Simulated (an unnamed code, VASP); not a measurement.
## K: VASP beside the unnamed code

```
K
1.0
    -2.52419    2.52419    2.52419
     2.52419   -2.52419    2.52419
     2.52419    2.52419   -2.52419
K
1
Direct
  0.00000 0.00000 0.00000
```

Alike in both runs: task single point; functional LDA; k mesh 9 × 9 × 9; occupations fermi-dirac, width 0.3 eV; no spin polarisation.

```csv
,VASP,unnamed code
version,VASP 6.6.1,unnamed code
potentials or method,"VASP PAW LDA potentials, release 64 (K_sv), cutoff 520 eV","plane waves (420 eV) with PAW, scalar-relativistic"
valence electrons in the cell,9,9
```

|  | VASP | unnamed code | unnamed code less VASP |
| --- | --- | --- | --- |
| pressure (GPa) | 0.1 | 0.1 | +0.02 |

LDA's correlation is that of Perdew and Zunger in VASP and of Perdew and Wang (1992) in the unnamed code.

Cost of the runs:

|  | VASP | unnamed code |
| --- | --- | --- |
| wall time | not given | 0.68 s |
| run on | 1 core | 2 threads |
| processor | Intel Xeon 8259CL | Arm Neoverse V2 |
| launch command | `mpirun -np 1 vasp_std > vasp.out` | `dft run input.yaml --threads 2 --pin off --max-ram 5120MiB --backend cpu --events-out ev --progress --plain --runs-dir out` |

Each run was timed once on a host shared with other jobs, which can slow it. A time includes anything else that the run computed. The unnamed code was a development build. These times show the scale of the cost.
